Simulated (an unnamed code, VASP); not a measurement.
## AgCl in VASP and in the unnamed code

```
Ag Cl
1.0
     1.76059   -5.22896    0.00000
     1.76059    5.22896    0.00000
     0.00000    0.00000    4.43119
Ag Cl
2 2
Direct
  0.39656 0.60344 0.75000
  0.60344 0.39656 0.25000
  0.86545 0.13455 0.25000
  0.13455 0.86545 0.75000
```

Alike in both runs: task single point; functional LDA; k mesh 10 × 10 × 10; occupations gaussian, width 0.03 eV; no spin polarisation.

|  | VASP | unnamed code |
| --- | --- | --- |
| version | VASP 6.6.1 | unnamed code |
| potentials or method | VASP PAW LDA potentials, release 64 (Ag, Cl) | scalar-relativistic, plane waves, PAW |
| plane-wave cutoff (eV) | 520 | 420 |
| valence electrons in the cell | 36 | 52 |

```tsv
	VASP	unnamed code	unnamed code less VASP
gap on the k mesh at the Fermi level (eV)	0.37	0.34	-0.032
least direct gap on the mesh (eV)	1.21	1.17	-0.031
pressure (GPa)	-6.9	-6.9	+0.01
traceless stress, the component that is largest in VASP (GPa)	-1.83	-1.84	-0.014
rms of the force components (eV/Å)	0.049	0.048	-0.0017
```

LDA's correlation is that of Perdew and Zunger in VASP and of Perdew and Wang (1992) in the unnamed code. Atom by atom the forces differ by 0.002 eV/Å (rms over components). VASP's potentials hold 36 valence electrons a cell and the unnamed code's 52, so a difference there can come from the potentials and not from the codes.
